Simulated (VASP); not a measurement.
# NaSrBr3 (Cmmm) in VASP: a series of runs

Aim: see how the results for NaSrBr3 move with the level of theory and the settings. Levels: HSE06, r2SCAN. Tasks: single point.

Program: VASP 6.6.1. These are calculated values, not measurements. Logs are shortened: lines on timing, memory, paths and dates and some standing lists are left out, and cuts for length are marked.

### 1 The cell of the first run

The structure is orthorhombic, space group Cmmm (No. 65). Conventional cell: a = 8.215 Å, b = 8.551 Å, c = 5.928 Å, α = 90.00°, β = 90.00°, γ = 90.00°. Within 5.4 Å of Na (site symmetry mmm) lie 12 Br at 4.11 to 4.28 Å and 8 Sr at 5.07 to 5.20 Å. Sr (site symmetry mmm) has 6 Br at 2.96 Å within 3.9 Å. Within 3.9 Å of Br (site symmetry mmm) lie 2 Sr at 2.96 Å. Br (site symmetry 2/m) has 2 Sr at 2.96 Å within 3.9 Å.

### 2 Single point, HSE06 (shear xy strain +4.0%)

Input file POSCAR:

```
NaSrBr3
1.0
    5.9276796455      0.1185535929      0.0000000000
    0.1185535929      5.9276796455      0.0000000000
    0.0000000000      0.0000000000      5.9276796455
Na Sr Br
1 1 3
Direct
    0.0000000000      0.0000000000      0.0000000000
    0.5000000000      0.5000000000      0.5000000000
    0.5000000000      0.5000000000      0.0000000000
    0.5000000000      0.0000000000      0.5000000000
    0.0000000000      0.5000000000      0.5000000000
```

Input file INCAR.step1:

```
ALGO = Normal
EDIFF = 1E-5
ENCUT = 520
GGA = PE
ISIF = 2
ISMEAR = 0
KPAR = 4
LASPH = True
LCHARG = False
LREAL = False
LWAVE = True
NBANDS = 27
NELM = 100
PREC = Accurate
SIGMA = 0.01
```

Input file INCAR.step2:

```
ALGO = Normal
EDIFF = 1E-6
ENCUT = 520
GGA = PE
HFSCREEN = 0.2079
ISIF = 2
ISMEAR = 0
ISTART = 1
KPAR = 4
LASPH = True
LCHARG = False
LHFCALC = True
LREAL = False
LWAVE = False
NBANDS = 27
NELM = 100
PREC = Accurate
PRECFOCK = Fast
SIGMA = 0.01
```

Input file KPOINTS:

```
k-points
0
Gamma
  4 4 4
```

Potentials or basis: VASP PAW PBE potentials, release 64 (Na_pv, Sr_sv, Br).

Run with:

```
> cat potpaw_PBE.64/Na_pv/POTCAR potpaw_PBE.64/Sr_sv/POTCAR potpaw_PBE.64/Br/POTCAR > POTCAR
> cp INCAR.step1 INCAR
> mpirun -np 4 vasp_std > vasp.out
> cp INCAR.step2 INCAR
> mpirun -np 4 vasp_std > vasp.out
```

OUTCAR:

```text
EDIFF = 1E-6
   ENCUT = 520
   GGA = PE
   HFSCREEN = 0.2079
   ISIF = 2
   ISMEAR = 0
   ISTART = 1
   LASPH = True
   LHFCALC = True
   LREAL = False
   NELM = 100
   PREC = Accurate
   PRECFOCK = Fast

 ion  position               nearest neighbor table
   1  0.000  0.000  0.000-
   2  0.500  0.500  0.500-   3 2.96   3 2.96   5 2.96   4 2.96   4 2.96   5 2.96
   3  0.500  0.500  0.000-   2 2.96   2 2.96
   4  0.500  0.000  0.500-   2 2.96   2 2.96
   5  0.000  0.500  0.500-   2 2.96   2 2.96

  LATTYP: Found a base centered orthorhombic cell.
 ALAT       =     8.2153448491
 B/A-ratio  =     1.0408163265
 C/A-ratio  =     0.7215375318

  Lattice vectors:

 A1 = (  -0.1185535929,  -5.9276796455,   0.0000000000)
 A2 = (   5.9276796455,   0.1185535929,   0.0000000000)
 A3 = (   0.0000000000,   0.0000000000,   5.9276796455)

Analysis of symmetry for initial positions (statically):
=====================================================================
 Subroutine PRICEL returns:
 Original cell was already a primitive cell.

 Routine SETGRP: Setting up the symmetry group for a
 base centered orthorhombic supercell.

 Subroutine GETGRP returns: Found  8 space group operations
 (whereof  8 operations were pure point group operations)
 out of a pool of  8 trial point group operations.

The static configuration has the point symmetry D_2h.

Analysis of symmetry for dynamics (positions and initial velocities):
=====================================================================
 Subroutine PRICEL returns:
 Original cell was already a primitive cell.

 Routine SETGRP: Setting up the symmetry group for a
 base centered orthorhombic supercell.

 Subroutine GETGRP returns: Found  8 space group operations
 (whereof  8 operations were pure point group operations)
 out of a pool of  8 trial point group operations.

The dynamic configuration has the point symmetry D_2h.

 Subroutine INISYM returns: Found  8 space group operations
 (whereof  8 operations are pure point group operations),
 and found     1 'primitive' translations

----------------------------------------------------------------------------------------

                                     Primitive cell

  volume of cell :     208.1999

  direct lattice vectors                    reciprocal lattice vectors
     5.927679645  0.118553593  0.000000000     0.168767582 -0.003375352  0.000000000
     0.118553593  5.927679645  0.000000000    -0.003375352  0.168767582  0.000000000
     0.000000000  0.000000000  5.927679645     0.000000000  0.000000000  0.168700075

  length of vectors
     5.928865063  5.928865063  5.927679645     0.168801332  0.168801332  0.168700075

  position of ions in fractional coordinates (direct lattice)
     0.000000000  0.000000000  0.000000000
     0.500000000  0.500000000  0.500000000
     0.500000000  0.500000000  0.000000000
     0.500000000  0.000000000  0.500000000
     0.000000000  0.500000000  0.500000000

  ion indices of the primitive-cell ions
   primitive index   ion index
                 1           1
                 2           2
                 3           3
                 4           4
                 5           5

----------------------------------------------------------------------------------------

 KPOINTS: k-points

Automatic generation of k-mesh.
 Grid dimensions read from file:
 generate k-points for:    4    4    4

 Generating k-lattice:

  Cartesian coordinates                     Fractional coordinates (reciprocal lattice)
     0.042191895 -0.000843838  0.000000000     0.250000000  0.000000000  0.000000000
    -0.000843838  0.042191895  0.000000000     0.000000000  0.250000000  0.000000000
     0.000000000  0.000000000  0.042175019     0.000000000  0.000000000  0.250000000

  Length of vectors
     0.042200333  0.042200333  0.042175019

  Shift w.r.t. Gamma in fractional coordinates (k-lattice)
     0.000000000  0.000000000  0.000000000

 Subroutine IBZKPT returns following result:
 ===========================================

 Found     21 irreducible k-points:

 Following reciprocal coordinates:
            Coordinates               Weight
  0.000000  0.000000  0.000000      1.000000
  0.250000  0.000000  0.000000      4.000000
  0.500000  0.000000  0.000000      2.000000
  0.250000  0.250000  0.000000      2.000000
  0.500000  0.250000  0.000000      4.000000
 -0.250000  0.250000  0.000000      2.000000
[... 13 lines left out ...]
 -0.250000  0.250000  0.500000      2.000000
  0.500000  0.500000  0.500000      1.000000
   k-points           NKPTS =     21   k-points in BZ     NKDIM =     64   number of bands    NBANDS=     27
   number of dos      NEDOS =    301   number of ions     NIONS =      5
   total plane-waves  NPLWV = 110592
   dimension x,y,z NGX =    48 NGY =   48 NGZ =   48
   dimension x,y,z NGXF=    96 NGYF=   96 NGZF=   96
   ions per type =               1   1   3
   NGX,Y,Z   is equivalent  to a cutoff of  13.46, 13.46, 13.46 a.u.
   NGXF,Y,Z  is equivalent  to a cutoff of  26.92, 26.92, 26.92 a.u.
 SYSTEM =  unknown system
   PREC   = accura    normal or accurate (medium, high low for compatibility)
   ISTART =      1    job   : 0-new  1-cont  2-samecut
   ICHARG =      0    charge: 1-file 2-atom 10-const
   ISPIN  =      1    spin polarized calculation?
   LNONCOLLINEAR =      F non collinear calculations
   LSORBIT =      F    spin-orbit coupling
   LASPH  =      T    aspherical Exc in radial PAW
   ENCUT  =  520.0 eV  38.22 Ry    6.18 a.u.  11.02 11.02 11.02*2*pi/ulx,y,z
   NELM   =    100;   NELMIN=  2; NELMDL=  0     # of ELM steps
   EDIFF  = 0.1E-05   stopping-criterion for ELM
   LREAL  =      F    real-space projection
   EDIFFG = 0.1E-04   stopping-criterion for IOM
   NSW    =      0    number of steps for IOM
   IBRION =     -1    ionic relax: 0-MD 1-quasi-New 2-CG
   NFREE  =      0    steps in history (QN), initial steepest desc. (CG)
   ISIF   =      2    stress and relaxation
   ISYM   =      3    0-nonsym 1-usesym 2-fastsym
   POTIM  = 0.5000    time-step for ionic-motion
   TEBEG  =    0.0;   TEEND  =   0.0 temperature during run
   PSTRESS=    0.0 pullay stress
   NELECT =      38.0000    total number of electrons
   NUPDOWN=      -1.0000    fix difference up-down
   EMIN   =  10.00;   EMAX   =-10.00  energy-range for DOS
   EFERMI =   0.00;   METHOD = LEGACY
   ISMEAR =     0;   SIGMA  =   0.01  broadening in eV -4-tet -1-fermi 0-gaus
   EFERMI_NEDOS =   21; number of points for ismear=-14 and -15
   IALGO  =     38    algorithm
   IMIX   =      1    mixing-type and parameters
     AMIX     =   0.40;   BMIX     =  1.00
     AMIX_MAG =   1.60;   BMIX_MAG =  1.00
  volume/ion in A,a.u.               =      41.64       281.00
  Fermi-wavevector in a.u.,A,eV,Ry     =   0.928630  1.754856 11.733026  0.862353
  Thomas-Fermi vector in A             =   2.054827
   LORBIT       =      0    0 simple, 1 ext, 2 COOP (PROOUT), +10 PAW based schemes
   GGA     = PE    functional components
   LHFCALC =     T    Hartree Fock is set to
   PRECFOCK=fast      Normal, Fast or Accurate (Low or Medium for compatibility)
   ENCUT4O =  -1.0   cutoff for four orbital integrals eV
   NKREDX  =     1    reduce k-point grid by
   NKREDY  =     1    reduce k-point grid by
   NKREDZ  =     1    reduce k-point grid by
   AEXX    =    0.2500 exact exchange contribution
   HFSCREEN=    0.2079 screening length (either q_TF or 0.3 A-1)
   HFSCREENC=   0.2079 screening length for correlation (either q_TF or 0.3 A-1)
   ENCUTFOCK=  -1.0 apply spherical cutoff to Coloumb kernel
   IVDW    =     0    specifies the selected vdW correction
   LEPSILON=     F    determine dielectric tensor
   LRPA    =     F    only Hartree local field effects (RPA)
 non-spin polarized calculation
 Gauss-broadening in eV      SIGMA  =   0.01
  energy-cutoff  :      520.00
  volume of cell :      208.20
 maximum number of plane-waves:      5634
 NGX is ok and might be reduce to    48

 number of electron      38.0000001 magnetization

 Free energy of the ion-electron system (eV)
  ---------------------------------------------------
  ext. energy  EPLUGINS =         0.00000000
  ---------------------------------------------------
  free energy    TOTEN  =       -19.10909759 eV

  energy without entropy =      -19.10909759  energy(sigma->0) =      -19.10909759

 E-fermi :  -2.3122     XC(G=0):  -5.6539

 val. band max:       -2.3882384525   @ k =   0.5000   0.5000   0.5000
 cond. band min:       1.6795685160   @ k =   0.0000   0.0000   0.0000
 fundamental gap:      4.0678069685
 Fermi energy:        -2.3121689345

 k-point     1 :       0.0000    0.0000    0.0000
  band No.  band energies     occupation
      1     -37.5452      2.00000
      2     -28.7481      2.00000
      3     -28.7477      2.00000
      4     -28.7467      2.00000
      5     -18.3878      2.00000
      6     -18.3844      2.00000
[... 19 lines left out ...]
     26       5.6180      0.00000
     27       6.1718      0.00000

 k-point     2 :       0.2500    0.0000    0.0000
  band No.  band energies     occupation
      1     -37.5451      2.00000
      2     -28.7481      2.00000
      3     -28.7477      2.00000
      4     -28.7467      2.00000
      5     -18.4883      2.00000
      6     -18.3837      2.00000
[... 19 lines left out ...]
     26       5.9550      0.00000
     27       6.3555      0.00000

 k-point     3 :       0.5000    0.0000    0.0000
  band No.  band energies     occupation
      1     -37.5450      2.00000
      2     -28.7482      2.00000
      3     -28.7477      2.00000
      4     -28.7468      2.00000
      5     -18.5807      2.00000
      6     -18.3830      2.00000
[... 504 lines left out ...]
      1     -37.5448      2.00000
      2     -28.7481      2.00000
      3     -28.7477      2.00000
      4     -28.7467      2.00000
      5     -18.5811      2.00000
      6     -18.4868      2.00000
[... 19 lines left out ...]
     26       6.2751      0.00000
     27       6.6039      0.00000

 k-point    21 :       0.5000    0.5000    0.5000
  band No.  band energies     occupation
      1     -37.5446      2.00000
      2     -28.7482      2.00000
      3     -28.7477      2.00000
      4     -28.7468      2.00000
      5     -18.5816      2.00000
      6     -18.5795      2.00000
[... 19 lines left out ...]
     26       6.3028      0.00000
     27       6.7859      0.00000

------------------------ aborting loop because EDIFF is reached ----------------------------------------

  FORCE on cell =-STRESS in cart. coord.  units (eV):
  Direction    XX          YY          ZZ          XY          YZ          ZX
  --------------------------------------------------------------------------------------
  -------------------------------------------------------------------------------------
  Total        0.2049157      0.2049157      0.2209842     -0.1547623      0.0000000      0.0000000
  in kB        1.5769047      1.5769047      1.7005580     -1.1909548      0.0000000      0.0000000
  external PRESSURE =       1.6181225 kB  Pullay stress =       0.0000000 kB

 VOLUME and BASIS-vectors are now :
 -----------------------------------------------------------------------------
  energy-cutoff  :      520.00
  volume of cell :      208.20
      direct lattice vectors                 reciprocal lattice vectors
     5.927679645  0.118553593  0.000000000     0.168767582 -0.003375352  0.000000000
     0.118553593  5.927679645  0.000000000    -0.003375352  0.168767582  0.000000000
     0.000000000  0.000000000  5.927679645     0.000000000  0.000000000  0.168700075

 POSITION                                       TOTAL-FORCE (eV/Angst)
 -----------------------------------------------------------------------------------
      0.00000      0.00000      0.00000         0.000000      0.000000      0.000000
      3.02312      3.02312      2.96384        -0.000000      0.000000      0.000000
      3.02312      3.02312      0.00000        -0.000000     -0.000000      0.000000
      2.96384      0.05928      2.96384        -0.000000      0.000000      0.000000
      0.05928      2.96384      2.96384         0.000000      0.000000      0.000000
 -----------------------------------------------------------------------------------
    total drift:                                0.000000     -0.000000      0.000003

  FREE ENERGIE OF THE ION-ELECTRON SYSTEM (eV)
  ---------------------------------------------------
  free  energy   TOTEN  =       -19.1090975945 eV

  energy  without entropy=      -19.1090975945  energy(sigma->0) =      -19.10909759
```

Wall time 20 min (4 MPI ranks of Intel Xeon Platinum 8488C (Sapphire Rapids), shared host); peak memory 0.54 GiB.

Results:

```
Free energy            : -19.1091 eV
Pressure               : 0.2 GPa
Band gap on the k mesh : 4.07 eV (least direct gap 4.29 eV)
```

Stress tensor (GPa, compression positive):
```
 0.16 -0.12  0.00
-0.12  0.16  0.00
 0.00  0.00  0.17
```

Levels at points of the mesh, in eV from the valence-band top:
| k point | band 15 | band 16 | band 17 | band 18 | band 19 | band 20 | band 21 | band 22 | band 23 | band 24 |
| --- | --- | --- | --- | --- | --- | --- | --- | --- | --- | --- |
| (0.00, 0.00, 0.00) | -0.51 | -0.48 | -0.32 | -0.29 | -0.22 | 4.07 | 6.53 | 6.55 | 6.56 | 7.85 |
| (0.50, 0.00, 0.00) | -0.82 | -0.81 | -0.61 | -0.35 | -0.35 | 5.39 | 6.20 | 6.68 | 7.57 | 7.57 |
| (0.50, 0.50, 0.00) | -0.83 | -0.83 | -0.79 | -0.77 | -0.01 | 5.64 | 7.27 | 7.40 | 7.78 | 7.88 |
| (0.00, 0.00, 0.50) | -0.85 | -0.80 | -0.60 | -0.44 | -0.25 | 5.39 | 6.17 | 6.73 | 7.57 | 7.58 |
| (0.50, 0.00, 0.50) | -0.81 | -0.80 | -0.80 | -0.79 | -0.02 | 5.64 | 7.32 | 7.33 | 7.78 | 7.89 |
| (0.50, 0.50, 0.50) | -1.44 | -1.43 | -0.03 | -0.01 | 0.00 | 4.93 | 8.10 | 8.16 | 8.21 | 8.56 |

Caveat: the cell differs from its parent crystal (shear xy strain +4.0%); the PAW data sets were made with another functional, which shifts forces and pressure a little.

[end of part 1 of 2]
